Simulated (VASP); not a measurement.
# AlNi (Pm) in VASP: further runs

AlNi is run at these levels: PBEsol; tasks: single point.

Everything below comes from runs of VASP 6.6.1. Logs are shortened: lines on timing, memory, paths and dates and some standing lists are left out, and cuts for length are marked.

**1. The cell of the first run**

It takes space group Pm (No. 6, monoclinic). The conventional cell has a = 2.859 Å, b = 2.859 Å, c = 2.869 Å, α = 90.00°, β = 90.00°, γ = 90.00°. Al (site symmetry m) has 8 Ni at 2.25 to 2.71 Å and 6 Al at 2.86 to 2.87 Å within 3.0 Å. Ni (site symmetry m) has 8 Al at 2.25 to 2.71 Å and 6 Ni at 2.86 to 2.87 Å within 3.0 Å.

**2. Single point, PBEsol (atom 1 (Al) moved by (-0.200, -0.200) A along [1 1 0] and z)**

Input file INCAR:

```
SYSTEM = AlNi
PREC = Accurate ; ENCUT = 520
EDIFF = 1E-6 ; ISMEAR = 0
SIGMA = 0.15 ; LREAL = .False.
LASPH = .True. ; NELM = 60
ALGO = Fast ; ISIF = 2
LWAVE = .False. ; LCHARG = .False.
GGA = PS ; NBANDS = 14
```

Input file KPOINTS:

```
Automatic mesh
0
Gamma
  20 20 20
  0 0 0
```

Input file POSCAR:

```
AlNi
1.0
    2.0213280871     -2.0213497883      0.0000000000
    2.0213280871      2.0213497883      0.0000000000
    0.0000000000      0.0000000000      2.8694088109
Al Ni
1 1
Direct
   -0.0000003756     -0.0699641973     -0.0697007688
    0.5000000000      0.5000000000      0.5000000000
```

Potentials or basis: VASP PAW PBE potentials, release 64 (Al, Ni).

Run with:

```
> cat potpaw_PBE.64/Al/POTCAR potpaw_PBE.64/Ni/POTCAR > POTCAR
> mpirun -np 1 vasp_std > vasp.out
```

OUTCAR:

```text
SYSTEM = AlNi
   PREC = Accurate
   ENCUT = 520
   EDIFF = 1E-6
   ISMEAR = 0
   LREAL = .False.
   LASPH = .True.
   NELM = 60
   ISIF = 2
   GGA = PS

 ion  position               nearest neighbor table
   1  1.000  0.930  0.930-   2 2.25   2 2.25   2 2.49   2 2.49   2 2.50   2 2.50   2 2.71   2 2.71

   2  0.500  0.500  0.500-   1 2.25   1 2.25   1 2.49   1 2.49   1 2.50   1 2.50   1 2.71   1 2.71

  LATTYP: Found a base centered orthorhombic cell.
 ALAT       =     4.0426561742
 B/A-ratio  =     1.0000107361
 C/A-ratio  =     0.7097830454

  Lattice vectors:

 A1 = (   2.0213280871,  -2.0213497883,   0.0000000000)
 A2 = (   2.0213280871,   2.0213497883,   0.0000000000)
 A3 = (   0.0000000000,   0.0000000000,   2.8694088109)

Analysis of symmetry for initial positions (statically):
=====================================================================
 Subroutine PRICEL returns:
 Original cell was already a primitive cell.

 Routine SETGRP: Setting up the symmetry group for a
 base centered orthorhombic supercell.

 Subroutine GETGRP returns: Found  1 space group operations
 (whereof  1 operations were pure point group operations)
 out of a pool of  8 trial point group operations.

The static configuration has the point symmetry C_1 .

Analysis of symmetry for dynamics (positions and initial velocities):
=====================================================================
 Subroutine PRICEL returns:
 Original cell was already a primitive cell.

 Routine SETGRP: Setting up the symmetry group for a
 base centered orthorhombic supercell.

 Subroutine GETGRP returns: Found  1 space group operations
 (whereof  1 operations were pure point group operations)
 out of a pool of  8 trial point group operations.

The dynamic configuration has the point symmetry C_1 .

 Subroutine INISYM returns: Found  1 space group operations
 (whereof  1 operations are pure point group operations),
 and found     1 'primitive' translations

----------------------------------------------------------------------------------------

                                     Primitive cell

  volume of cell :      23.4477

  direct lattice vectors                    reciprocal lattice vectors
     2.021328087 -2.021349788  0.000000000     0.247362120 -0.247359464  0.000000000
     2.021328087  2.021349788  0.000000000     0.247362120  0.247359464  0.000000000
     0.000000000  0.000000000  2.869408811     0.000000000  0.000000000  0.348503844

  length of vectors
     2.858604940  2.858604940  2.869408811     0.349820986  0.349820986  0.348503844

  position of ions in fractional coordinates (direct lattice)
     0.999999624  0.930035803  0.930299231
     0.500000000  0.500000000  0.500000000

  ion indices of the primitive-cell ions
   primitive index   ion index
                 1           1
                 2           2

----------------------------------------------------------------------------------------

 KPOINTS: Automatic mesh

Automatic generation of k-mesh.
 Grid dimensions read from file:
 generate k-points for:   20   20   20

 Generating k-lattice:

  Cartesian coordinates                     Fractional coordinates (reciprocal lattice)
     0.012368106 -0.012367973  0.000000000     0.050000000  0.000000000  0.000000000
     0.012368106  0.012367973  0.000000000     0.000000000  0.050000000  0.000000000
     0.000000000  0.000000000  0.017425192     0.000000000  0.000000000  0.050000000

  Length of vectors
     0.017491049  0.017491049  0.017425192

  Shift w.r.t. Gamma in fractional coordinates (k-lattice)
     0.000000000  0.000000000  0.000000000

 Subroutine IBZKPT returns following result:
 ===========================================

 Found   4004 irreducible k-points:

 Following reciprocal coordinates:
            Coordinates               Weight
  0.000000  0.000000  0.000000      1.000000
  0.050000  0.000000  0.000000      2.000000
  0.000000  0.050000  0.000000      2.000000
  0.100000  0.000000  0.000000      2.000000
  0.000000  0.100000  0.000000      2.000000
  0.150000  0.000000  0.000000      2.000000
[... 16 lines left out ...]
  0.100000  0.050000  0.000000      2.000000
  0.050000  0.100000  0.000000      2.000000
 [... further k-points ...]
   k-points           NKPTS =   4004   k-points in BZ     NKDIM =   4004   number of bands    NBANDS=     14
   number of dos      NEDOS =    301   number of ions     NIONS =      2
   total plane-waves  NPLWV =  13824
   dimension x,y,z NGX =    24 NGY =   24 NGZ =   24
   dimension x,y,z NGXF=    48 NGYF=   48 NGZF=   48
   ions per type =               1   1
   NGX,Y,Z   is equivalent  to a cutoff of  13.96, 13.96, 13.90 a.u.
   NGXF,Y,Z  is equivalent  to a cutoff of  27.92, 27.92, 27.81 a.u.
 SYSTEM =  AlNi
   PREC   = accura    normal or accurate (medium, high low for compatibility)
   ISTART =      0    job   : 0-new  1-cont  2-samecut
   ICHARG =      2    charge: 1-file 2-atom 10-const
   ISPIN  =      1    spin polarized calculation?
   LNONCOLLINEAR =      F non collinear calculations
   LSORBIT =      F    spin-orbit coupling
   LASPH  =      T    aspherical Exc in radial PAW
   ENCUT  =  520.0 eV  38.22 Ry    6.18 a.u.   5.32  5.32  5.34*2*pi/ulx,y,z
   NELM   =     60;   NELMIN=  2; NELMDL= -5     # of ELM steps
   EDIFF  = 0.1E-05   stopping-criterion for ELM
   LREAL  =      F    real-space projection
   EDIFFG = 0.1E-04   stopping-criterion for IOM
   NSW    =      0    number of steps for IOM
   IBRION =     -1    ionic relax: 0-MD 1-quasi-New 2-CG
   NFREE  =      0    steps in history (QN), initial steepest desc. (CG)
   ISIF   =      2    stress and relaxation
   ISYM   =      2    0-nonsym 1-usesym 2-fastsym
   POTIM  = 0.5000    time-step for ionic-motion
   TEBEG  =    0.0;   TEEND  =   0.0 temperature during run
   PSTRESS=    0.0 pullay stress
   NELECT =      13.0000    total number of electrons
   NUPDOWN=      -1.0000    fix difference up-down
   EMIN   =  10.00;   EMAX   =-10.00  energy-range for DOS
   EFERMI =   0.00;   METHOD = LEGACY
   ISMEAR =     0;   SIGMA  =   0.15  broadening in eV -4-tet -1-fermi 0-gaus
   EFERMI_NEDOS =   21; number of points for ismear=-14 and -15
   IALGO  =     68    algorithm
   IMIX   =      4    mixing-type and parameters
     AMIX     =   0.40;   BMIX     =  1.00
     AMIX_MAG =   1.60;   BMIX_MAG =  1.00
  volume/ion in A,a.u.               =      11.72        79.12
  Fermi-wavevector in a.u.,A,eV,Ry     =   1.344897  2.541487 24.609512  1.808748
  Thomas-Fermi vector in A             =   2.472854
   LORBIT       =      0    0 simple, 1 ext, 2 COOP (PROOUT), +10 PAW based schemes
   GGA     = PS    functional components
   LHFCALC =     F    Hartree Fock is set to
   AEXX    =    0.0000 exact exchange contribution
   IVDW    =     0    specifies the selected vdW correction
   LEPSILON=     F    determine dielectric tensor
   LRPA    =     F    only Hartree local field effects (RPA)
 non-spin polarized calculation
 RMM-DIIS sequential band-by-band and
 Gauss-broadening in eV      SIGMA  =   0.15
  energy-cutoff  :      520.00
  volume of cell :       23.45
 maximum number of plane-waves:       655
 NGX is ok and might be reduce to    24

 number of electron      13.0000011 magnetization

 Free energy of the ion-electron system (eV)
  ---------------------------------------------------
  ext. energy  EPLUGINS =         0.00000000
  ---------------------------------------------------
  free energy    TOTEN  =       -11.32368240 eV

  energy without entropy =      -11.31425311  energy(sigma->0) =      -11.31896776

 E-fermi :  10.1284     XC(G=0): -12.2409

 val. band max:       10.1280492876   @ k =  -0.3500   0.1000   0.3500
 cond. band min:      10.1289048936   @ k =  -0.3500   0.0000   0.2500
 fundamental gap:      0.0008556061
 Fermi energy:        10.1284373220

 k-point     1 :       0.0000    0.0000    0.0000
  band No.  band energies     occupation
      1      -1.1085      2.00000
      2       6.7057      2.00000
      3       6.7510      2.00000
      4       8.4207      2.00000
      5       8.5176      2.00000
      6       8.5397      2.00000
      7      15.6329      0.00000
      8      15.8057      0.00000
      9      15.8786      0.00000
     10      18.4615      0.00000
     11      18.4996      0.00000
     12      23.7179      0.00000
     13      30.6952      0.00000
     14      30.7397      0.00000

 k-point     2 :       0.0500    0.0000    0.0000
  band No.  band energies     occupation
      1      -1.0616      2.00000
      2       6.7045      2.00000
      3       6.7618      2.00000
      4       8.4006      2.00000
      5       8.5177      2.00000
      6       8.5203      2.00000
      7      15.1783      0.00000
      8      15.7040      0.00000
      9      16.0350      0.00000
     10      18.4848      0.00000
     11      18.9398      0.00000
     12      23.8847      0.00000
     13      30.2302      0.00000
     14      30.5848      0.00000

 k-point     3 :       0.0000    0.0500    0.0000
  band No.  band energies     occupation
      1      -1.0618      2.00000
      2       6.7125      2.00000
      3       6.7531      2.00000
      4       8.4110      2.00000
      5       8.4973      2.00000
      6       8.5307      2.00000
      7      15.2028      0.00000
      8      15.8266      0.00000
      9      15.8671      0.00000
     10      18.4658      0.00000
     11      18.9904      0.00000
     12      23.8744      0.00000
     13      30.2960      0.00000
     14      30.4000      0.00000
[... 324 lines left out ...]
 k-point    23 :       0.1000    0.0500    0.0000
  band No.  band energies     occupation
      1      -0.8746      2.00000
      2       6.7045      2.00000
      3       6.7952      2.00000
      4       8.3336      2.00000
      5       8.4443      2.00000
      6       8.5077      2.00000
      7      14.1503      0.00000
      8      15.4717      0.00000
      9      16.1777      0.00000
     10      18.8055      0.00000
     11      20.0110      0.00000
     12      24.5155      0.00000
     13      28.8437      0.00000
     14      29.5079      0.00000

 k-point    24 :       0.0500    0.1000    0.0000
  band No.  band energies     occupation
      1      -0.8752      2.00000
      2       6.7221      2.00000
      3       6.7755      2.00000
      4       8.3508      2.00000
      5       8.4411      2.00000
      6       8.4948      2.00000
      7      14.1846      0.00000
      8      15.4459      0.00000
      9      16.1485      0.00000
     10      18.7798      0.00000
     11      20.0866      0.00000
     12      24.4887      0.00000
     13      28.8571      0.00000
     14      29.3680      0.00000

 [... further k-points ...]

------------------------ aborting loop because EDIFF is reached ----------------------------------------

  FORCE on cell =-STRESS in cart. coord.  units (eV):
  Direction    XX          YY          ZZ          XY          YZ          ZX
  --------------------------------------------------------------------------------------
  -------------------------------------------------------------------------------------
  Total        0.9911987      0.9907673      0.7427519     -0.2086997      0.6193000      0.6193471
  in kB       67.7283662     67.6988882     50.7520596    -14.2604009     42.3166159     42.3198392
  external PRESSURE =      62.0597713 kB  Pullay stress =       0.0000000 kB

 VOLUME and BASIS-vectors are now :
 -----------------------------------------------------------------------------
  energy-cutoff  :      520.00
  volume of cell :       23.45
      direct lattice vectors                 reciprocal lattice vectors
     2.021328087 -2.021349788  0.000000000     0.247362120 -0.247359464  0.000000000
     2.021328087  2.021349788  0.000000000     0.247362120  0.247359464  0.000000000
     0.000000000  0.000000000  2.869408811     0.000000000  0.000000000  0.348503844

 POSITION                                       TOTAL-FORCE (eV/Angst)
 -----------------------------------------------------------------------------------
      3.90123     -0.14142      2.66941         1.000908      1.000809      1.418754
      2.02133      0.00000      1.43470        -1.000908     -1.000809     -1.418754
 -----------------------------------------------------------------------------------
    total drift:                                0.000275      0.000275      0.000268

  FREE ENERGIE OF THE ION-ELECTRON SYSTEM (eV)
  ---------------------------------------------------
  free  energy   TOTEN  =       -11.3236824017 eV

  energy  without entropy=      -11.3142531124  energy(sigma->0) =      -11.31896776
```

Run time: 6.9 min. Hardware: 1 thread of Intel Xeon 6975P-C (Granite Rapids), shared host; peak memory 1.3 GiB.

What came out:

```
Free energy            : -11.3237 eV
Pressure               : 6.2 GPa
Largest force          : 2.004 eV/Å
Band gap on the k mesh : zero (an odd number of electrons rules out a gap without spin polarisation)
```

Forces on the atoms (eV/Å):
```
Al   1.001  1.001  1.419
Ni  -1.001 -1.001 -1.419
```

Levels at points of the mesh, in eV from the Fermi level:
```csv
k point,band 3,band 4,band 5,band 6,band 7,band 8,band 9,band 10,band 11,band 12
"(0.00, 0.00, 0.00)",-3.38,-1.71,-1.61,-1.59,5.50,5.68,5.75,8.33,8.37,13.59
"(0.50, 0.00, 0.00)",-2.91,-2.39,-2.34,-1.53,-0.71,8.46,10.24,10.39,10.76,11.00
"(0.00, 0.50, 0.00)",-2.94,-2.37,-2.32,-1.57,-0.66,8.49,10.02,10.04,11.00,11.35
"(0.50, 0.50, 0.00)",-3.00,-2.81,-2.09,-2.03,-1.08,1.49,2.55,12.68,14.36,14.37
"(0.00, 0.00, 0.50)",-2.95,-2.37,-2.30,-1.56,-0.69,8.50,10.02,10.13,11.08,11.31
"(0.50, 0.00, 0.50)",-3.01,-2.83,-2.09,-2.02,-1.09,1.46,2.52,12.78,14.45,14.46
"(0.00, 0.50, 0.50)",-2.91,-2.61,-2.25,-2.15,-1.07,1.50,2.53,12.68,15.01,15.34
"(0.50, 0.50, 0.50)",-4.16,-1.06,-1.04,1.76,1.89,1.99,3.46,4.60,4.76,5.35
```

Caveat: the cell differs from its parent crystal (atom 1 (Al) moved by (-0.200, -0.200) A along [1 1 0] and z); the cell stands under pressure; the PAW data sets were made with another functional, which shifts forces and pressure a little. Spin polarisation is off, so any magnetic state and its effect on volume and gap are missing.

(Continued in part 2 of 2.)
